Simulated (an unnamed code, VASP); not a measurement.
## Sc: VASP beside the unnamed code

File POSCAR:

```
Sc
1.0
    0.0000000000      2.1853562500      2.2705000000
    2.3556437500      0.0000000000      2.2705000000
    2.3556437500      2.1853562500      0.0000000000
Sc
1
Direct
    0.0000000000      0.0000000000      0.0000000000
```

Contents of INCAR.step1:

```
  PREC = Accurate
  ENCUT = 520
  ISMEAR = 0
  SIGMA = 0.15
  LREAL = False
  LASPH = True
  NELM = 100
  NBANDS = 12
  GGA = PE
  ALGO = Normal
  EDIFF = 1E-4
  LWAVE = True
  LCHARG = False
```

File INCAR.step2:

```
  PREC = Accurate
  ENCUT = 520
  EDIFF = 1E-7
  ISMEAR = 0
  SIGMA = 0.15
  LREAL = False
  LASPH = True
  NELM = 100
  ALGO = Normal
  ISIF = 2
  LWAVE = False
  LCHARG = True
  METAGGA = R2SCAN
  LMIXTAU = True
  LELF = True
  LVHAR = True
  NBANDS = 12
  ISTART = 1
```

KPOINTS

```
regular mesh
0
Gamma
  18 18 18
```

Input for the unnamed code:

```yaml
crystal:
  lattice:
    - [0.0, 2.18535625, 2.2705]
    - [2.35564375, 0.0, 2.2705]
    - [2.35564375, 2.18535625, 0.0]
  atoms:
    - { symbol: Sc, position: [0.0, 0.0, 0.0] }
basis:
  ecutwfc: 500
kpoints:
  mp_grid: { grid: [18, 18, 18] }
hamiltonian:
  xc: r2scan
scf:
  occupations: { method: gaussian, width: 0.15 }
output:
  forces: true
  stress: true
  eigenvalues: true
  write_density: true
  write_potential: true
  elf: true
  volumetric_format: npy
```

Change from the starting cell: strain +0.0375 x Voigt [1, -1, 0, 0, 0, 0], atoms carried along.

Alike in both runs: task single point; functional r2SCAN; k mesh 18 × 18 × 18; occupations gaussian, width 0.15 eV; no spin polarisation.

```csv
,VASP,unnamed code
version,VASP 6.6.1,unnamed code
potentials or method,"VASP PAW PBE potentials, release 64 (Sc_sv)","scalar-relativistic, plane waves, PAW"
plane-wave cutoff (eV),520,500
valence electrons in the cell,11,11
```

The unnamed code gave:

| Property | Result |
| --- | --- |
| gap on the k mesh at the Fermi level (eV) | none |
| pressure (GPa) | 4.1 |
| traceless stress, the component that is largest in VASP (GPa) | -0.53 |

What did VASP give for the same quantities?

gap on the k mesh at the Fermi level (eV): none; pressure (GPa): 4.3; traceless stress, the component that is largest in VASP (GPa): -0.53.

VASP's potentials were made for PBE, not for r2SCAN. A gap of «none» marks a metal or a gap that the smearing closes.

Time and hardware:

|  | VASP | unnamed code |
| --- | --- | --- |
| wall time | not given | 28 s |
| run on | 1 core | 1 thread |
| processor | Intel Xeon 8259CL | Arm Neoverse V1 |
| launch command | `mpirun -np 1 vasp_std > vasp.out` | `dft run input.yaml --threads 1 --pin off --max-ram 2560MiB --backend cpu --events-out ev --progress --plain --runs-dir out` |

Each run was timed once on a host shared with other jobs, which can slow it. A run may also have computed things that aren't shown. The unnamed code was a development build.
